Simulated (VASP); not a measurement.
Input of a VASP 6.6.1 run:

INCAR

```
SYSTEM = Na
ALGO = Normal
EDIFF = 1E-6
ENCUT = 520
GGA = PE
ISIF = 2
ISMEAR = -1
LASPH = .TRUE.
LCHARG = .FALSE.
LREAL = .FALSE.
LWAVE = .FALSE.
NBANDS = 14
NELM = 100
PREC = Accurate
SIGMA = 0.03
```

The input KPOINTS:

```
k-points
0
G
  10 10 10
  0 0 0
```

File POSCAR:

```
Na
1.0
    0.0000000000      3.7873748323      3.7873748323
    3.7873748323      0.0000000000      3.7873748323
    3.7873748323      3.7873748323      0.0000000000
Na
2
Direct
    0.0000000000      0.0000000000      0.0000000000
    0.2500000000      0.2500000000      0.2500000000
```

Potentials or basis: VASP PAW PBE potentials, release 64 (Na_pv).

Command:

```sh
$ cat potpaw_PBE.64/Na_pv/POTCAR > POTCAR
$ mpirun -np 1 vasp_std > vasp.out
```

What does it give for the band gap on the k mesh?

Zero (bands 7 and 8 overlap by 0.65 eV).

What does it give for the pressure?

0.0 GPa.

Time and hardware: the PBE single point behind this (2 atoms in its input) took 41 s (wall time) on one MPI rank of AMD EPYC (Zen 4). The host was shared with other jobs, which can slow a run.
